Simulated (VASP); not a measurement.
# BP in VASP: further runs

Runs on BP. Level: PBE. Tasks: single point.

Everything below comes from runs of VASP 6.6.1. Logs are shortened: lines on timing, memory, paths and dates and some standing lists are left out, and cuts for length are marked.

### Step 1. The cell of the first run

The cell holds a slab with vacuum, 14 atoms: a = 3.216 Å, b = 4.548 Å, c = 24.648 Å, α = 90.00°, β = 90.00°, γ = 90.00°.

### Step 2. Single point, PBE

File INCAR:

```
SYSTEM = BP
PREC = Accurate ; ENCUT = 520
EDIFF = 1E-6 ; ISMEAR = 0
SIGMA = 0.05 ; LREAL = .FALSE.
LASPH = .TRUE. ; NELM = 60
ALGO = Normal ; ISIF = 2
LWAVE = .FALSE. ; LCHARG = .FALSE.
LDIPOL = .TRUE. ; IDIPOL = 3
DIPOL = 0.5 0.5 0.500 ; GGA = PE
NBANDS = 41
```

File KPOINTS:

```
Automatic mesh
0
G
  8 6 1
  0 0 0
```

File POSCAR:

```
BP
1.0
    3.2161364111      0.0000000000      0.0000000000
    0.0000000000      4.5483037310      0.0000000000
    0.0000000000      0.0000000000     24.6484092332
B P
7 7
Direct
    0.5000000000      0.5000000000      0.3042792713
    0.0000000000      0.0000000000      0.3695195142
    0.5000000000      0.5000000000      0.4347597571
    0.0000000000      0.0000000000      0.5000000000
    0.5000000000      0.5000000000      0.5652402429
    0.0000000000      0.0000000000      0.6304804858
    0.5000000000      0.5000000000      0.6957207287
    0.0000000000      0.2500000000      0.3042792713
    0.5000000000      0.7500000000      0.3695195142
    0.0000000000      0.2500000000      0.4347597571
    0.5000000000      0.7500000000      0.5000000000
    0.0000000000      0.2500000000      0.5652402429
    0.5000000000      0.7500000000      0.6304804858
    0.0000000000      0.2500000000      0.6957207287
```

Potentials or basis: VASP PAW PBE potentials, release 64 (B, P).

On the command line:

```
$ cat potpaw_PBE.64/B/POTCAR potpaw_PBE.64/P/POTCAR > POTCAR
$ mpirun -np 1 vasp_std > vasp.out
```

OUTCAR:

```text
SYSTEM = BP
   PREC = Accurate
   ENCUT = 520
   EDIFF = 1E-6
   ISMEAR = 0
   LREAL = .FALSE.
   LASPH = .TRUE.
   NELM = 60
   ISIF = 2
   GGA = PE

 ion  position               nearest neighbor table
   1  0.500  0.500  0.304-   9 1.97   8 1.97   8 1.97
   2  0.000  0.000  0.370-  10 1.97   8 1.97   9 1.97   9 1.97
   3  0.500  0.500  0.435-   9 1.97  11 1.97  10 1.97  10 1.97
   4  0.000  0.000  0.500-  10 1.97  12 1.97  11 1.97  11 1.97
   5  0.500  0.500  0.565-  13 1.97  11 1.97  12 1.97  12 1.97
   6  0.000  0.000  0.630-  12 1.97  14 1.97  13 1.97  13 1.97
   7  0.500  0.500  0.696-  13 1.97  14 1.97  14 1.97
   8  0.000  0.250  0.304-   2 1.97   1 1.97   1 1.97
   9  0.500  0.750  0.370-   3 1.97   1 1.97   2 1.97   2 1.97
  10  0.000  0.250  0.435-   2 1.97   4 1.97   3 1.97   3 1.97
  11  0.500  0.750  0.500-   3 1.97   5 1.97   4 1.97   4 1.97
  12  0.000  0.250  0.565-   6 1.97   4 1.97   5 1.97   5 1.97
  13  0.500  0.750  0.630-   5 1.97   7 1.97   6 1.97   6 1.97
  14  0.000  0.250  0.696-   6 1.97   7 1.97   7 1.97

  LATTYP: Found a simple orthorhombic cell.
 ALAT       =     3.2161364111
 B/A-ratio  =     1.4142135624
 C/A-ratio  =     7.6639812752

  Lattice vectors:

 A1 = (   3.2161364111,   0.0000000000,   0.0000000000)
 A2 = (   0.0000000000,   4.5483037310,   0.0000000000)
 A3 = (   0.0000000000,   0.0000000000,  24.6484092332)

Analysis of symmetry for initial positions (statically):
=====================================================================
 Subroutine PRICEL returns:
 Original cell was already a primitive cell.

 Routine SETGRP: Setting up the symmetry group for a
 simple orthorhombic supercell.

 Subroutine GETGRP returns: Found  4 space group operations
 (whereof  4 operations were pure point group operations)
 out of a pool of  8 trial point group operations.

The static configuration has the point symmetry C_2v.

Analysis of symmetry for dynamics (positions and initial velocities):
=====================================================================
 Subroutine PRICEL returns:
 Original cell was already a primitive cell.

 Routine SETGRP: Setting up the symmetry group for a
 simple orthorhombic supercell.

 Subroutine GETGRP returns: Found  4 space group operations
 (whereof  4 operations were pure point group operations)
 out of a pool of  8 trial point group operations.

The dynamic configuration has the point symmetry C_2v.

 Subroutine INISYM returns: Found  4 space group operations
 (whereof  4 operations are pure point group operations),
 and found     1 'primitive' translations

----------------------------------------------------------------------------------------

                                     Primitive cell

  volume of cell :     360.5561

  direct lattice vectors                    reciprocal lattice vectors
     3.216136411  0.000000000  0.000000000     0.310932085  0.000000000  0.000000000
     0.000000000  4.548303731  0.000000000     0.000000000  0.219862186  0.000000000
     0.000000000  0.000000000 24.648409233     0.000000000  0.000000000  0.040570570

  length of vectors
     3.216136411  4.548303731 24.648409233     0.310932085  0.219862186  0.040570570

  position of ions in fractional coordinates (direct lattice)
     0.500000000  0.500000000  0.304279271
     0.000000000  0.000000000  0.369519514
     0.500000000  0.500000000  0.434759757
     0.000000000  0.000000000  0.500000000
     0.500000000  0.500000000  0.565240243
     0.000000000  0.000000000  0.630480486
     0.500000000  0.500000000  0.695720729
     0.000000000  0.250000000  0.304279271
     0.500000000  0.750000000  0.369519514
     0.000000000  0.250000000  0.434759757
     0.500000000  0.750000000  0.500000000
     0.000000000  0.250000000  0.565240243
     0.500000000  0.750000000  0.630480486
     0.000000000  0.250000000  0.695720729

  ion indices of the primitive-cell ions
   primitive index   ion index
                 1           1
                 2           2
[... 25 lines left out ...]
     0.000000000  0.036643698  0.000000000     0.000000000  0.166666667  0.000000000
     0.000000000  0.000000000  0.040570570     0.000000000  0.000000000  1.000000000

  Length of vectors
     0.038866511  0.036643698  0.040570570

  Shift w.r.t. Gamma in fractional coordinates (k-lattice)
     0.000000000  0.000000000  0.000000000

 Subroutine IBZKPT returns following result:
 ===========================================

 Found     20 irreducible k-points:

 Following reciprocal coordinates:
            Coordinates               Weight
  0.000000  0.000000  0.000000      1.000000
  0.125000  0.000000  0.000000      2.000000
  0.250000  0.000000  0.000000      2.000000
  0.375000  0.000000  0.000000      2.000000
  0.500000  0.000000  0.000000      1.000000
  0.000000  0.166667  0.000000      2.000000
[... 12 lines left out ...]
  0.375000  0.500000  0.000000      2.000000
  0.500000  0.500000  0.000000      1.000000
   k-points           NKPTS =     20   k-points in BZ     NKDIM =     20   number of bands    NBANDS=     41
   number of dos      NEDOS =    301   number of ions     NIONS =     14
   total plane-waves  NPLWV = 165888
   dimension x,y,z NGX =    24 NGY =   36 NGZ =  192
   dimension x,y,z NGXF=    48 NGYF=   72 NGZF=  384
   ions per type =               7   7
   NGX,Y,Z   is equivalent  to a cutoff of  12.41, 13.16, 12.95 a.u.
   NGXF,Y,Z  is equivalent  to a cutoff of  24.81, 26.32, 25.90 a.u.
 SYSTEM =  BP
   PREC   = accura    normal or accurate (medium, high low for compatibility)
   ISTART =      0    job   : 0-new  1-cont  2-samecut
   ICHARG =      2    charge: 1-file 2-atom 10-const
   ISPIN  =      1    spin polarized calculation?
   LNONCOLLINEAR =      F non collinear calculations
   LSORBIT =      F    spin-orbit coupling
   LASPH  =      T    aspherical Exc in radial PAW
   ENCUT  =  520.0 eV  38.22 Ry    6.18 a.u.   5.98  8.46 45.83*2*pi/ulx,y,z
   NELM   =     60;   NELMIN=  2; NELMDL= -5     # of ELM steps
   EDIFF  = 0.1E-05   stopping-criterion for ELM
   LREAL  =      F    real-space projection
   EDIFFG = 0.1E-04   stopping-criterion for IOM
   NSW    =      0    number of steps for IOM
   IBRION =     -1    ionic relax: 0-MD 1-quasi-New 2-CG
   NFREE  =      0    steps in history (QN), initial steepest desc. (CG)
   ISIF   =      2    stress and relaxation
   ISYM   =      2    0-nonsym 1-usesym 2-fastsym
   POTIM  = 0.5000    time-step for ionic-motion
   TEBEG  =    0.0;   TEEND  =   0.0 temperature during run
   PSTRESS=    0.0 pullay stress
   NELECT =      56.0000    total number of electrons
   NUPDOWN=      -1.0000    fix difference up-down
   EMIN   =  10.00;   EMAX   =-10.00  energy-range for DOS
   EFERMI =   0.00;   METHOD = LEGACY
   ISMEAR =     0;   SIGMA  =   0.05  broadening in eV -4-tet -1-fermi 0-gaus
   EFERMI_NEDOS =   21; number of points for ismear=-14 and -15
   IALGO  =     38    algorithm
   IMIX   =      4    mixing-type and parameters
     AMIX     =   0.40;   BMIX     =  1.00
     AMIX_MAG =   1.60;   BMIX_MAG =  1.00
  volume/ion in A,a.u.               =      25.75       173.80
  Fermi-wavevector in a.u.,A,eV,Ry     =   0.879994  1.662948 10.536217  0.774390
  Thomas-Fermi vector in A             =   2.000294
   LORBIT       =      0    0 simple, 1 ext, 2 COOP (PROOUT), +10 PAW based schemes
   GGA     = PE    functional components
   LHFCALC =     F    Hartree Fock is set to
   AEXX    =    0.0000 exact exchange contribution
   IVDW    =     0    specifies the selected vdW correction
   LEPSILON=     F    determine dielectric tensor
   LRPA    =     F    only Hartree local field effects (RPA)
 non-spin polarized calculation
 Gauss-broadening in eV      SIGMA  =   0.05
  energy-cutoff  :      520.00
  volume of cell :      360.56
 maximum number of plane-waves:      9800
 NGX is ok and might be reduce to    24

 number of electron      55.9999995 magnetization

 dipolmoment           0.000000      0.000000      0.000000 electrons x Angstroem

 Free energy of the ion-electron system (eV)
  ---------------------------------------------------
  ext. energy  EPLUGINS =         0.00000000
  ---------------------------------------------------
  free energy    TOTEN  =       -85.39663963 eV

  energy without entropy =      -85.39563489  energy(sigma->0) =      -85.39613726

 E-fermi :   0.5514     XC(G=0):  -5.7284

 val. band max:        0.5306352544   @ k =   0.5000   0.0000   0.0000
 cond. band min:       0.5724563011   @ k =   0.0000   0.0000   0.0000
 fundamental gap:      0.0418210467
 Fermi energy:         0.5513939921

 k-point     1 :       0.0000    0.0000    0.0000
  band No.  band energies     occupation
      1     -14.7894      2.00000
      2     -14.0453      2.00000
      3     -13.0124      2.00000
      4     -11.7393      2.00000
      5     -10.5639      2.00000
      6     -10.0215      2.00000
[... 849 lines left out ...]
     39       5.7737      0.00000
     40       5.9945      0.00000
 [bands above 40 left out]

------------------------ aborting loop because EDIFF is reached ----------------------------------------

 vacuum level on the upper side and lower side of the slab       (xc-potential included)        -0.110        -0.110

  FORCE on cell =-STRESS in cart. coord.  units (eV):
  Direction    XX          YY          ZZ          XY          YZ          ZX
  --------------------------------------------------------------------------------------
  -------------------------------------------------------------------------------------
  Total       -3.7687989     -3.0284810     -3.0156487      0.0000000      0.0000000      0.0000000
  in kB      -16.7471432    -13.4574451    -13.4004234      0.0000000      0.0000000      0.0000000
  external PRESSURE =     -14.5350039 kB  Pullay stress =       0.0000000 kB

 VOLUME and BASIS-vectors are now :
 -----------------------------------------------------------------------------
  energy-cutoff  :      520.00
  volume of cell :      360.56
      direct lattice vectors                 reciprocal lattice vectors
     3.216136411  0.000000000  0.000000000     0.310932085  0.000000000  0.000000000
     0.000000000  4.548303731  0.000000000     0.000000000  0.219862186  0.000000000
     0.000000000  0.000000000 24.648409233     0.000000000  0.000000000  0.040570570

 POSITION                                       TOTAL-FORCE (eV/Angst)
 -----------------------------------------------------------------------------------
      1.60807      2.27415      7.50000         0.000000     -1.797400      2.451372
      0.00000      0.00000      9.10807         0.000000     -0.030838      0.487128
      1.60807      2.27415     10.71614        -0.000000     -0.344119      0.071743
      0.00000      0.00000     12.32420         0.000000      0.058881      0.000000
      1.60807      2.27415     13.93227         0.000000     -0.344119     -0.071743
      0.00000      0.00000     15.54034         0.000000     -0.030838     -0.487128
      1.60807      2.27415     17.14841         0.000000     -1.797400     -2.451372
      0.00000      1.13708      7.50000        -0.000000      1.172598     -1.586273
      1.60807      3.41123      9.10807         0.000000      0.833633     -1.302431
      0.00000      1.13708     10.71614         0.000000      0.008073     -0.120562
      1.60807      3.41123     12.32420         0.000000      0.257227      0.000000
      0.00000      1.13708     13.93227         0.000000      0.008073      0.120562
      1.60807      3.41123     15.54034         0.000000      0.833633      1.302431
      0.00000      1.13708     17.14841        -0.000000      1.172598      1.586273
 -----------------------------------------------------------------------------------
    total drift:                               -0.000000      0.000259     -0.000000

  FREE ENERGIE OF THE ION-ELECTRON SYSTEM (eV)
  ---------------------------------------------------
  free  energy   TOTEN  =       -85.3966396250 eV

  energy  without entropy=      -85.3956348853  energy(sigma->0) =      -85.39613726

 vacuum level on the upper side and lower side of the slab         5.712         5.712
```

It took 6.4 min on 1 thread of AMD EPYC 7R13 (Zen 3), shared host; peak memory 0.51 GiB.

Results:

```yaml
Free_energy: -85.3966 eV
Largest_force: 3.040 eV/Å
Band_gap_on_the_k_mesh: zero (bands 28 and 29 overlap by 0.04 eV)
```

Forces in eV/Å, atoms in the order of the input:
```
B    0.000 -1.797  2.451
B    0.000 -0.031  0.487
B    0.000 -0.344  0.072
B    0.000  0.059  0.000
B    0.000 -0.344 -0.072
B    0.000 -0.031 -0.487
B    0.000 -1.797 -2.451
P    0.000  1.173 -1.586
P    0.000  0.834 -1.302
P    0.000  0.008 -0.121
P    0.000  0.257  0.000
P    0.000  0.008  0.121
P    0.000  0.834  1.302
P    0.000  1.173  1.586
```

### Step 3. Single point, PBE

File INCAR:

```
SYSTEM = BP
PREC = Accurate
ENCUT = 520
EDIFF = 1E-6
ISMEAR = 0
SIGMA = 0.05
LREAL = .FALSE.
LASPH = .TRUE.
NELM = 100
ALGO = Normal
ISIF = 2
LWAVE = .FALSE.
LCHARG = .TRUE.
LDIPOL = .TRUE.
IDIPOL = 3
DIPOL = 0.5 0.5 0.500
GGA = PE
LELF = .TRUE.
LVHAR = .TRUE.
LVACPOTAV = .TRUE.
NBANDS = 41
```

KPOINTS is that of step 2.

File POSCAR:

```
BP
1.0
    3.2161364111      0.0000000000      0.0000000000
    0.0000000000      4.5483037310      0.0000000000
    0.0000000000      0.0000000000     24.6484092332
B P
7 7
Direct
    0.5000000000      0.4524334069      0.3184313511
    0.0000000000      0.0088930323      0.3690553618
    0.5000000000      0.5082654336      0.4350926667
    0.0000000000      0.0105381490      0.5000000614
    0.5000000000      0.5082666595      0.5649074862
    0.0000000000      0.0088964635      0.6309446073
    0.5000000000      0.4524394414      0.6815686301
    0.0000000000      0.2456134721      0.2987578424
    0.5000000000      0.7652044340      0.3693456927
    0.0000000000      0.2589688576      0.4343902098
    0.5000000000      0.7606823759      0.5000000343
    0.0000000000      0.2589704245      0.5656097870
    0.5000000000      0.7652082438      0.6306543392
    0.0000000000      0.2456196061      0.7012419301
```

Potentials or basis: VASP PAW PBE potentials, release 64 (B, P).

On the command line:

```
$ cat potpaw_PBE.64/B/POTCAR potpaw_PBE.64/P/POTCAR > POTCAR
$ mpirun -np 1 vasp_std > vasp.out
```

It took 6 min on 1 thread of AMD EPYC 7R13 (Zen 3), shared host; peak memory 0.51 GiB.

It converged, with:

* Free energy: -86.9658 eV
* Largest force: 0.011 eV/Å
* Band gap on the k mesh: 0.25 eV (least direct gap 1.12 eV)

Forces in eV/Å, atoms in the order of the input:
```
B    0.000 -0.002  0.011
B    0.000 -0.005 -0.006
B    0.000 -0.009  0.001
B    0.000 -0.004  0.000
B    0.000 -0.009 -0.001
B    0.000 -0.005  0.006
B    0.000 -0.002 -0.011
P    0.000  0.008  0.008
P    0.000 -0.005 -0.007
P    0.000  0.011  0.003
P    0.000  0.007  0.000
P    0.000  0.011 -0.003
P    0.000 -0.005  0.007
P    0.000  0.008 -0.008
```

Levels at points of the mesh, in eV from the valence-band top:
```csv
k point,band 25,band 26,band 27,band 28,band 29,band 30,band 31,band 32
"(0.00, 0.00, 0.00)",-0.39,-0.35,-0.07,0.00,1.68,1.94,2.15,2.63
"(0.50, 0.00, 0.00)",-2.62,-2.43,-1.21,-0.87,0.25,0.68,1.71,2.20
"(0.00, 0.50, 0.00)",-1.77,-1.60,-0.86,-0.64,1.20,1.53,2.61,3.26
"(0.50, 0.50, 0.00)",-2.01,-1.80,-0.84,-0.53,1.21,1.58,4.15,4.28
```

Caveat: semilocal functionals underestimate gaps, and a narrow one can read as zero.

The gap in the log of VASP goes by the Fermi energy; the results here count the filled bands.